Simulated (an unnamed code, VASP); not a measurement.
One calculation of Sr4HfO, two programs

```xyz
6
Lattice="4.8371 0.0000 0.0000 0.0000 4.8371 0.0000 0.0000 0.0000 9.2427" Properties=species:S:1:pos:R:3 pbc="T T T"
Sr    2.4186    2.4186    7.5204
Sr    2.4186    2.4186    1.7223
Sr    2.4186    0.0000    4.6213
Sr    0.0000    2.4186    4.6213
Hf    0.0000    0.0000    0.0000
O     2.4186    2.4186    4.6213
```

Change from the starting cell: species swapped into the RbFeF4 type (P4/mmm, No. 123).

Alike in both runs: functional PBE; k mesh 8 × 8 × 4; occupations gaussian, width 0.1 eV; no spin polarisation.

The unnamed code relaxed the structure, and its values are those at the end. VASP's run is a single point on that final structure, the one shown.

|  | VASP | unnamed code |
| --- | --- | --- |
| version | VASP 6.6.1 | unnamed code |
| potentials or method | VASP PAW PBE potentials, release 64 (Sr_sv, Hf_pv, O) | scalar-relativistic, plane waves, PAW |
| plane-wave cutoff (eV) | 520 | 420 |
| valence electrons in the cell | 56 | 72 |

```csv
,VASP,unnamed code,unnamed code less VASP
gap on the k mesh at the Fermi level (eV),none,none,-
pressure (GPa),0.1,0.0,-0.14
rms of the force components (eV/Å),0.004,0.001,-0.0025
```

A gap of «none» marks a metal or a gap that the smearing closes. The functional is the same, so the differences come from potentials, cutoffs and numerics. VASP's potentials hold 56 valence electrons a cell and the unnamed code's 72, so a difference there can come from the potentials and not from the codes.

Neither program's run includes spin-orbit coupling.

Time and hardware:

- unnamed code: 120 s of wall time on 1 thread of an Intel Xeon at 2.7 GHz, started by `dft run input.yaml --threads 1 --pin off --max-ram 2560MiB --backend cpu --events-out ev --progress --plain --runs-dir out`.

Each time is that of a single run on a host shared with other jobs, which can slow it. The unnamed code's time covers its whole relaxation, of 4 steps. The unnamed code was a development build. These times show the scale of the cost.
